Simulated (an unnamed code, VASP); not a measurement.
Two plane-wave programs on SiO2

```
Si O
1.0
    -2.83790    2.83790    5.66021
     2.83790   -2.83790    5.66021
     2.83790    2.83790   -5.66021
Si O
4 8
Direct
  0.37500 0.98638 0.11138
  0.73638 0.12500 0.11138
  0.01362 0.62500 0.88862
  0.87500 0.26362 0.88862
  0.71788 0.28212 0.00000
  0.28212 0.71788 0.00000
  0.86627 0.36627 0.50000
  0.88373 0.88373 0.00000
  0.11627 0.11627 0.00000
  0.03212 0.53212 0.06425
  0.46788 0.96788 0.93575
  0.63373 0.13373 0.50000
```

Alike in both runs: task relaxation of cell and atoms; functional LDA; k mesh 6 × 6 × 6; occupations gaussian, width 0.02 eV; no spin polarisation.

```csv
,VASP,unnamed code
version,VASP 6.6.1,unnamed code
potentials or method,"VASP PAW LDA potentials, release 64 (Si, O)","scalar-relativistic, plane waves, PAW"
plane-wave cutoff (eV),600,420
valence electrons in the cell,64,64
```

VASP gave:

```
gap on the k mesh at the Fermi level, each at its own relaxed structure (eV)  : 4.80
relaxed volume (Å³/atom)                                                      : 14.50
relaxed length of the cell vector where the two differ most in proportion (Å) : 6.846
```

Estimate the unnamed code's values.

gap on the k mesh at the Fermi level, each at its own relaxed structure (eV): 4.81; relaxed volume (Å³/atom): 14.52; relaxed length of the cell vector where the two differ most in proportion (Å): 6.843.

LDA's correlation is that of Perdew and Zunger in VASP and of Perdew and Wang (1992) in the unnamed code.

How long it took:

- unnamed code: 126 s of wall time on 2 threads of an Arm Neoverse V1, started by `dft run input.yaml --threads 2 --pin off --max-ram 5120MiB --backend cpu --events-out ev --progress --plain --runs-dir out`.

Each time is that of a single run on a host shared with other jobs, which can slow it. The unnamed code's time covers its whole relaxation, of 10 steps. The unnamed code was a development build. These times show the scale of the cost.
